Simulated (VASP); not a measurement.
The system is TlNiF4.

```xyz
6
Lattice="3.5903 0.0000 0.0000 0.0000 3.5903 0.0000 0.0000 0.0000 6.3102" Properties=species:S:1:pos:R:3 pbc="T T T"
Tl    1.7952    1.7952    3.1551
Ni    0.0000    0.0000    0.0000
F     1.7952    0.0000    0.0000
F     0.0000    1.7952    0.0000
F     0.0000    0.0000    1.7271
F     0.0000    0.0000    4.5831
```

Base run:

* Program: VASP 6.6.1
* Functional: PBE
* Potentials or basis: VASP PAW PBE potentials, release 64 (Tl_d, Ni, F)
* Cutoff: 520 eV
* k mesh: 5 × 5 × 3
* Occupations: fermi-dirac, width 0.1 eV
* Spin: no spin polarisation

Its results: pressure 16.7 GPa; largest force 2.512 eV/Å.

Q: The run is repeated on the same cell with these changes: hubbard terms from none to Ni d U = 5.0 eV. What comes out?

A: Pressure 13.1 GPa; largest force 1.853 eV/Å.

Caveats: an odd number of electrons without spin polarisation forces a metal; a magnetic or distorted state may lie lower; the run has no spin polarisation; U without spin polarisation on a metal has little footing (some runs).

Wall time of the runs with 6 atoms in the input: PBE+U single point, 53 s; PBE single point, 54 s. They ran on one MPI rank of AMD EPYC 7R43 (Zen 3). Launch command: `mpirun -np 1 vasp_std > vasp.out`. The times give a sense of scale, and aren't a controlled comparison. The hosts were shared, so the times are rough.
